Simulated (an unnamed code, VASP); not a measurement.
# Two plane-wave programs on Se

The input INCAR:

```
PREC = Accurate
ENCUT = 520
EDIFF = 1E-7
ISMEAR = 0
SIGMA = 0.1
LREAL = False
LASPH = True
NELM = 80
ALGO = Normal
ISIF = 2
LWAVE = False
LCHARG = True
GGA = PE
LELF = True
LVHAR = True
NBANDS = 13
```

The input KPOINTS:

```
Automatic mesh
0
Gamma
  16 16 12
```

File POSCAR:

```
Se
1.0
    3.5946802189      0.0000000000      0.0000000000
    0.0000000000      3.5946802189      0.0000000000
    0.0000000000      0.0000000000      4.7640538620
Se
2
Direct
    0.0000000000      0.5000000000      0.9200664852
    0.5000000000      0.0000000000      0.0799335148
```

Input for the unnamed code:

```yaml
crystal:
  lattice:
    - [3.5946802189, 0.0, 0.0]
    - [0.0, 3.5946802189, 0.0]
    - [0.0, 0.0, 4.764053862]
  atoms:
    - { symbol: Se, position: [0.0, 0.5, 0.9200664852] }
    - { symbol: Se, position: [0.5, 0.0, 0.0799335148] }
basis:
  ecutwfc: 420
kpoints:
  mp_grid: { grid: [16, 16, 12] }
  band_path:
    path:
      - [[0.0, 0.0, 0.0], [0.0, 0.5, 0.0], [0.5, 0.5, 0.0], [0.0, 0.0, 0.0], [0.0, 0.0, 0.5], [0.0, 0.5, 0.5], [0.5, 0.5, 0.5], [0.0, 0.0, 0.5]]
      - [[0.0, 0.5, 0.0], [0.0, 0.5, 0.5]]
      - [[0.5, 0.5, 0.0], [0.5, 0.5, 0.5]]
    npoints: 14
hamiltonian:
  xc: pbe
scf:
  occupations: { method: gaussian, width: 0.1 }
  n_extra_bands: 6
output:
  forces: true
  stress: true
  eigenvalues: true
  populations: true
  dos: { projected: true, de: 0.02, nscf_kmesh: { grid: [20, 20, 15] } }
  bader: true
  write_density: true
  write_potential: true
  elf: true
  volumetric_format: npy
```

Alike in both runs: task single point; functional PBE; k mesh 16 × 16 × 12; occupations gaussian, width 0.1 eV; no spin polarisation.

|  | VASP | unnamed code |
| --- | --- | --- |
| version | VASP 6.6.1 | unnamed code |
| potentials or method | VASP PAW PBE potentials, release 64 (Se) | scalar-relativistic, plane waves, PAW |
| plane-wave cutoff (eV) | 520 | 420 |
| valence electrons in the cell | 12 | 32 |

```csv
,VASP,unnamed code,unnamed code less VASP
gap on the k mesh at the Fermi level (eV),none,none,-
pressure (GPa),0.0,0.0,-0.03
```

A gap of «none» marks a metal or a gap that the smearing closes. VASP's potentials hold 12 valence electrons a cell and the unnamed code's 32, so a difference there can come from the potentials and not from the codes.

Run times:

- unnamed code: 123 s of wall time on 1 thread of an Intel Xeon at 2.5 GHz (Skylake/Cascade Lake), started by `dft run input.yaml --threads 1 --pin off --max-ram 2560MiB --backend cpu --events-out ev --progress --plain --runs-dir out`.

Each run was timed once on a host shared with other jobs, which can slow it. A time includes anything else that the run computed. The unnamed code was a development build.
